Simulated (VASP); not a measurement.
# Sn (I4_1/amd) in VASP: single point with PBE

Aim: the single point of Sn with PBE.

Program: VASP 6.6.1. These are calculated values, not measurements. Logs are shortened: lines on timing, memory, paths and dates and some standing lists are left out, and cuts for length are marked.

**1. The cell of the first run**

It takes space group I4_1/amd (No. 141, tetragonal). Conventional cell: a = 4.562 Å, b = 4.562 Å, c = 6.569 Å, α = 90.00°, β = 90.00°, γ = 90.00°. Within 3.7 Å of Sn (site symmetry -4m2) lie 4 Sn at 2.81 Å.

**2. Single point, PBE (biaxial xy strain -1.8%)**

Input file INCAR:

```
  ALGO = Normal
  EDIFF = 1E-6
  ENCUT = 500
  GGA = PE
  GGA_COMPAT = F
  ISIF = 2
  ISMEAR = -1
  LASPH = T
  LCHARG = F
  LREAL = F
  LWAVE = F
  NBANDS = 21
  NELM = 120
  PREC = Accurate
  SIGMA = 0.02
```

Input file KPOINTS:

```
k-points
0
Gamma
  6 6 6
```

Input file POSCAR:

```
Sn
1.0
    0.0000000000      3.2256679491      3.2844597792
    3.2256679491      0.0000000000      3.2844597792
    3.2256679491      3.2256679491      0.0000000000
Sn
2
Direct
    0.0000000000      0.0000000000      0.0000000000
    0.2500000000      0.2500000000      0.2500000000
```

Potentials or basis: VASP PAW PBE potentials, release 64 (Sn_d).

On the command line:

```console
$ cat potpaw_PBE.64/Sn_d/POTCAR > POTCAR
$ mpirun -np 1 vasp_std > vasp.out
```

OUTCAR:

```text
EDIFF = 1E-6
   ENCUT = 500
   GGA = PE
   ISIF = 2
   ISMEAR = -1
   LASPH = T
   LREAL = F
   NELM = 120
   PREC = Accurate

 ion  position               nearest neighbor table
   1  0.000  0.000  0.000-   2 2.81   2 2.81   2 2.81   2 2.81
   2  0.250  0.250  0.250-   1 2.81   1 2.81   1 2.81   1 2.81

  LATTYP: Found a body centered tetragonal cell.
 ALAT       =     4.5617833613
 C/A-ratio  =     1.4399893722

  Lattice vectors:

 A1 = (  -3.2256679491,   0.0000000000,   3.2844597792)
 A2 = (   3.2256679491,   0.0000000000,   3.2844597792)
 A3 = (   0.0000000000,   3.2256679491,  -3.2844597792)

Analysis of symmetry for initial positions (statically):
=====================================================================
 Subroutine PRICEL returns:
 Original cell was already a primitive cell.

 Routine SETGRP: Setting up the symmetry group for a
 body centered tetragonal supercell.

 Subroutine GETGRP returns: Found 16 space group operations
 (whereof  8 operations were pure point group operations)
 out of a pool of 16 trial point group operations.

The static configuration has the point symmetry D_2d.
 The point group associated with its full space group is D_4h.

Analysis of symmetry for dynamics (positions and initial velocities):
=====================================================================
 Subroutine PRICEL returns:
 Original cell was already a primitive cell.

 Routine SETGRP: Setting up the symmetry group for a
 body centered tetragonal supercell.

 Subroutine GETGRP returns: Found 16 space group operations
 (whereof  8 operations were pure point group operations)
 out of a pool of 16 trial point group operations.

The dynamic configuration has the point symmetry D_2d.
 The point group associated with its full space group is D_4h.

 Subroutine INISYM returns: Found 16 space group operations
 (whereof  8 operations are pure point group operations),
 and found     1 'primitive' translations

----------------------------------------------------------------------------------------

                                     Primitive cell

  volume of cell :      68.3492

  direct lattice vectors                    reciprocal lattice vectors
     0.000000000  3.225667949  3.284459779    -0.155006655  0.155006655  0.152232036
     3.225667949  0.000000000  3.284459779     0.155006655 -0.155006655  0.152232036
     3.225667949  3.225667949  0.000000000     0.155006655  0.155006655 -0.152232036

  length of vectors
     4.603543174  4.603543174  4.561783361     0.266887091  0.266887091  0.266887091

  position of ions in fractional coordinates (direct lattice)
     0.000000000  0.000000000  0.000000000
     0.250000000  0.250000000  0.250000000

  ion indices of the primitive-cell ions
   primitive index   ion index
                 1           1
                 2           2

----------------------------------------------------------------------------------------

 KPOINTS: k-points

Automatic generation of k-mesh.
 Grid dimensions read from file:
 generate k-points for:    6    6    6

 Generating k-lattice:

  Cartesian coordinates                     Fractional coordinates (reciprocal lattice)
    -0.025834443  0.025834443  0.025372006     0.166666667  0.000000000  0.000000000
     0.025834443 -0.025834443  0.025372006     0.000000000  0.166666667  0.000000000
     0.025834443  0.025834443 -0.025372006     0.000000000  0.000000000  0.166666667

  Length of vectors
     0.044481182  0.044481182  0.044481182

  Shift w.r.t. Gamma in fractional coordinates (k-lattice)
     0.000000000  0.000000000  0.000000000

 Subroutine IBZKPT returns following result:
 ===========================================

 Found     30 irreducible k-points:

 Following reciprocal coordinates:
            Coordinates               Weight
  0.000000  0.000000  0.000000      1.000000
  0.166667 -0.000000  0.000000      8.000000
  0.333333 -0.000000  0.000000      8.000000
  0.500000  0.000000  0.000000      4.000000
  0.166667  0.166667  0.000000      2.000000
  0.333333  0.166667  0.000000      8.000000
[... 16 lines left out ...]
  0.333333  0.000000  0.333333      4.000000
  0.500000  0.000000  0.333333     16.000000
 [... further k-points ...]
   k-points           NKPTS =     30   k-points in BZ     NKDIM =     30   number of bands    NBANDS=     21
   number of dos      NEDOS =    301   number of ions     NIONS =      2
   total plane-waves  NPLWV =  46656
   dimension x,y,z NGX =    36 NGY =   36 NGZ =   36
   dimension x,y,z NGXF=    72 NGYF=   72 NGZF=   72
   ions per type =               2
   NGX,Y,Z   is equivalent  to a cutoff of  13.00, 13.00, 13.12 a.u.
   NGXF,Y,Z  is equivalent  to a cutoff of  26.00, 26.00, 26.24 a.u.
 SYSTEM =  unknown system
   PREC   = accura    normal or accurate (medium, high low for compatibility)
   ISTART =      0    job   : 0-new  1-cont  2-samecut
   ICHARG =      2    charge: 1-file 2-atom 10-const
   ISPIN  =      1    spin polarized calculation?
   LNONCOLLINEAR =      F non collinear calculations
   LSORBIT =      F    spin-orbit coupling
   LASPH  =      T    aspherical Exc in radial PAW
   ENCUT  =  500.0 eV  36.75 Ry    6.06 a.u.   8.39  8.39  8.32*2*pi/ulx,y,z
   NELM   =    120;   NELMIN=  2; NELMDL= -5     # of ELM steps
   EDIFF  = 0.1E-05   stopping-criterion for ELM
   LREAL  =      F    real-space projection
   EDIFFG = 0.1E-04   stopping-criterion for IOM
   NSW    =      0    number of steps for IOM
   IBRION =     -1    ionic relax: 0-MD 1-quasi-New 2-CG
   NFREE  =      0    steps in history (QN), initial steepest desc. (CG)
   ISIF   =      2    stress and relaxation
   ISYM   =      2    0-nonsym 1-usesym 2-fastsym
   POTIM  = 0.5000    time-step for ionic-motion
   TEBEG  =    0.0;   TEEND  =   0.0 temperature during run
   PSTRESS=    0.0 pullay stress
   NELECT =      28.0000    total number of electrons
   NUPDOWN=      -1.0000    fix difference up-down
   EMIN   =  10.00;   EMAX   =-10.00  energy-range for DOS
   EFERMI =   0.00;   METHOD = LEGACY
   ISMEAR =    -1;   SIGMA  =   0.02  broadening in eV -4-tet -1-fermi 0-gaus
   EFERMI_NEDOS =   21; number of points for ismear=-14 and -15
   IALGO  =     38    algorithm
   IMIX   =      4    mixing-type and parameters
     AMIX     =   0.40;   BMIX     =  1.00
     AMIX_MAG =   1.60;   BMIX_MAG =  1.00
  volume/ion in A,a.u.               =      34.17       230.62
  Fermi-wavevector in a.u.,A,eV,Ry     =   1.215859  2.297640 20.113659  1.478312
  Thomas-Fermi vector in A             =   2.351232
   LORBIT       =      0    0 simple, 1 ext, 2 COOP (PROOUT), +10 PAW based schemes
   GGA     = PE    functional components
   LHFCALC =     F    Hartree Fock is set to
   AEXX    =    0.0000 exact exchange contribution
   IVDW    =     0    specifies the selected vdW correction
   LEPSILON=     F    determine dielectric tensor
   LRPA    =     F    only Hartree local field effects (RPA)
 non-spin polarized calculation
  energy-cutoff  :      500.00
  volume of cell :       68.35
 maximum number of plane-waves:      1757
 NGX is ok and might be reduce to    36

 number of electron      27.9999998 magnetization

 Free energy of the ion-electron system (eV)
  ---------------------------------------------------
  ext. energy  EPLUGINS =         0.00000000
  ---------------------------------------------------
  free energy    TOTEN  =        -7.60733541 eV

  energy without entropy =       -7.60671836  energy(sigma->0) =       -7.60702689

 E-fermi :   5.6278     XC(G=0):  -8.8689

 val. band max:        5.3338585224   @ k =   0.1667  -0.0000   0.0000
 cond. band min:       5.6329791794   @ k =   0.5000   0.0000   0.0000
 fundamental gap:      0.2991206570
 Fermi energy:         5.6277636138

 k-point     1 :       0.0000    0.0000    0.0000
  band No.  band energies     occupation
      1     -16.0381      2.00000
      2     -16.0381      2.00000
      3     -16.0309      2.00000
      4     -15.9777      2.00000
      5     -15.9749      2.00000
      6     -15.6747      2.00000
[... 13 lines left out ...]
     20      13.4474      0.00000
     21      13.7562      0.00000

 k-point     2 :       0.1667   -0.0000    0.0000
  band No.  band energies     occupation
      1     -16.0544      2.00000
      2     -16.0496      2.00000
      3     -16.0292      2.00000
      4     -15.9534      2.00000
      5     -15.9519      2.00000
      6     -15.6987      2.00000
[... 13 lines left out ...]
     20      12.4750      0.00000
     21      12.6281      0.00000

 k-point     3 :       0.3333   -0.0000    0.0000
  band No.  band energies     occupation
      1     -16.0708      2.00000
      2     -16.0642      2.00000
      3     -16.0162      2.00000
      4     -15.9248      2.00000
      5     -15.9243      2.00000
      6     -15.7229      2.00000
[... 13 lines left out ...]
     20      12.9656      0.00000
     21      12.9920      0.00000

 k-point     4 :       0.5000    0.0000    0.0000
  band No.  band energies     occupation
      1     -16.0756      2.00000
      2     -16.0680      2.00000
      3     -16.0092      2.00000
      4     -15.9157      2.00000
      5     -15.9157      2.00000
      6     -15.7295      2.00000
[... 13 lines left out ...]
     20      14.3742      0.00000
     21      14.5323      0.00000

 k-point     5 :       0.1667    0.1667    0.0000
  band No.  band energies     occupation
      1     -16.0532      2.00000
      2     -16.0532      2.00000
      3     -16.0443      2.00000
      4     -15.9536      2.00000
      5     -15.9227      2.00000
      6     -15.7498      2.00000
[... 13 lines left out ...]
     20      12.1995      0.00000
     21      14.0462      0.00000
[... 382 lines left out ...]
     20      13.8467      0.00000
     21      15.4234      0.00000

 k-point    22 :      -0.3333    0.5000    0.1667
  band No.  band energies     occupation
      1     -16.1033      2.00000
      2     -16.1033      2.00000
      3     -15.9185      2.00000
      4     -15.9185      2.00000
      5     -15.8205      2.00000
      6     -15.8205      2.00000
[... 13 lines left out ...]
     20      14.6503      0.00000
     21      15.8660      0.00000

 k-point    23 :       0.3333    0.0000    0.3333
  band No.  band energies     occupation
      1     -16.0753      2.00000
      2     -16.0713      2.00000
      3     -16.0199      2.00000
      4     -15.8955      2.00000
      5     -15.8483      2.00000
      6     -15.8340      2.00000
[... 13 lines left out ...]
     20      14.7882      0.00000
     21      15.0978      0.00000

 k-point    24 :       0.5000    0.0000    0.3333
  band No.  band energies     occupation
      1     -16.0975      2.00000
      2     -16.0819      2.00000
      3     -15.9710      2.00000
      4     -15.8767      2.00000
      5     -15.8579      2.00000
      6     -15.8053      2.00000
[... 13 lines left out ...]
     20      14.9948      0.00000
     21      15.3537      0.00000

 [... further k-points ...]

------------------------ aborting loop because EDIFF is reached ----------------------------------------

  FORCE on cell =-STRESS in cart. coord.  units (eV):
  Direction    XX          YY          ZZ          XY          YZ          ZX
  --------------------------------------------------------------------------------------
  -------------------------------------------------------------------------------------
  Total        1.4620855      1.4620855      1.2268443      0.0000000      0.0000000      0.0000000
  in kB       34.2728388     34.2728388     28.7585361      0.0000000      0.0000000      0.0000000
  external PRESSURE =      32.4347379 kB  Pullay stress =       0.0000000 kB

 VOLUME and BASIS-vectors are now :
 -----------------------------------------------------------------------------
  energy-cutoff  :      500.00
  volume of cell :       68.35
      direct lattice vectors                 reciprocal lattice vectors
     0.000000000  3.225667949  3.284459779    -0.155006655  0.155006655  0.152232036
     3.225667949  0.000000000  3.284459779     0.155006655 -0.155006655  0.152232036
     3.225667949  3.225667949  0.000000000     0.155006655  0.155006655 -0.152232036

 POSITION                                       TOTAL-FORCE (eV/Angst)
 -----------------------------------------------------------------------------------
      0.00000      0.00000      0.00000        -0.000000     -0.000000      0.000000
      1.61283      1.61283      1.64223         0.000000      0.000000     -0.000000
 -----------------------------------------------------------------------------------
    total drift:                                0.000000      0.000000      0.000000

  FREE ENERGIE OF THE ION-ELECTRON SYSTEM (eV)
  ---------------------------------------------------
  free  energy   TOTEN  =        -7.6073354088 eV

  energy  without entropy=       -7.6067183649  energy(sigma->0) =       -7.60702689
```

Run time: 18 s. Hardware: 1 thread of Intel Xeon 8481C, shared host; peak memory 0.21 GiB.

What came out:

* Free energy: -7.6073 eV
* Pressure: 3.2 GPa
* Band gap on the k mesh: zero (bands 14 and 15 overlap by 0.14 eV)

Caveat: the cell differs from its parent crystal (biaxial xy strain -1.8%); the cell stands under pressure; spin-orbit coupling is left out, which moves the levels of the heavy elements.

The gap in the log of VASP goes by the Fermi energy; the results here count the filled bands.